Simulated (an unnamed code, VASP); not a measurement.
Two plane-wave programs on Sb

Contents of INCAR:

```
ALGO = Normal
EDIFF = 1E-6
ENCUT = 500
GGA_COMPAT = False
ISIF = 2
ISMEAR = 0
LASPH = True
LCHARG = False
LREAL = False
LWAVE = False
NBANDS = 22
NELM = 120
PREC = Accurate
SIGMA = 0.1
```

KPOINTS

```
k-points
0
Gamma
  6 6 6
```

The input POSCAR:

```
Sb
1.0
    2.1506000000      1.2416494900      3.7440000000
   -2.1506000000      1.2416494900      3.7440000000
    0.0000000000     -2.4832989800      3.7440000000
Sb
2
Direct
    0.2336400000      0.2336400000      0.2336400000
    0.7663600000      0.7663600000      0.7663600000
```

Input for the unnamed code:

```yaml
crystal:
  lattice:
    - [2.1506, 1.24164949, 3.744]
    - [-2.1506, 1.24164949, 3.744]
    - [0.0, -2.48329898, 3.744]
  atoms:
    - { symbol: Sb, position: [0.23364, 0.23364, 0.23364] }
    - { symbol: Sb, position: [0.76636, 0.76636, 0.76636] }
basis:
  ecutwfc: 420
kpoints:
  mp_grid: { grid: [6, 6, 6] }
hamiltonian:
  xc: lda
  pseudopotentials: { kind: paw, paw: { folder: soft_1 } }
scf:
  occupations: { method: gaussian, width: 0.1 }
output:
  forces: true
  stress: true
  eigenvalues: true
```

Alike in both runs: task single point; functional LDA; k mesh 6 × 6 × 6; occupations gaussian, width 0.1 eV; no spin polarisation.

|  | VASP | unnamed code |
| --- | --- | --- |
| version | VASP 6.6.1 | unnamed code |
| potentials or method | VASP PAW LDA potentials, release 64 (Sb_d_GW), cutoff 500 eV | scalar-relativistic, plane waves, PAW |
| valence electrons in the cell | 30 | 30 |

VASP gave:

| Property | Result |
| --- | --- |
| gap on the k mesh at the Fermi level (eV) | none |
| pressure (GPa) | -0.8 |
| traceless stress, the component that is largest in VASP (GPa) | -0.15 |
| rms of the force components (eV/Å) | 0.029 |

Which values does the unnamed code return?

gap on the k mesh at the Fermi level (eV): none; pressure (GPa): -0.8; traceless stress, the component that is largest in VASP (GPa): -0.13; rms of the force components (eV/Å): 0.034.

LDA's correlation is that of Perdew and Zunger in VASP and of Perdew and Wang (1992) in the unnamed code. Atom by atom the forces differ by 0.005 eV/Å (rms over components). A gap of «none» marks a metal or a gap that the smearing closes.

Neither program's run includes spin-orbit coupling.

Time and hardware:

|  | unnamed code | VASP |
| --- | --- | --- |
| wall time | 1.1 s | not given |
| run on | 2 threads | 1 core |
| processor | Intel Xeon 6975P-C (Granite Rapids) | Intel Xeon Platinum 8375C (Ice Lake) |
| launch command | `dft run input.yaml --threads 2 --pin off --max-ram 5120MiB --backend cpu --events-out ev --progress --plain --runs-dir out` | `mpirun -np 1 vasp_std > vasp.out` |

Each time is that of a single run on a shared host, so it is rough. A time includes anything else that the run computed. The unnamed code was a development build. These times show the scale of the cost.
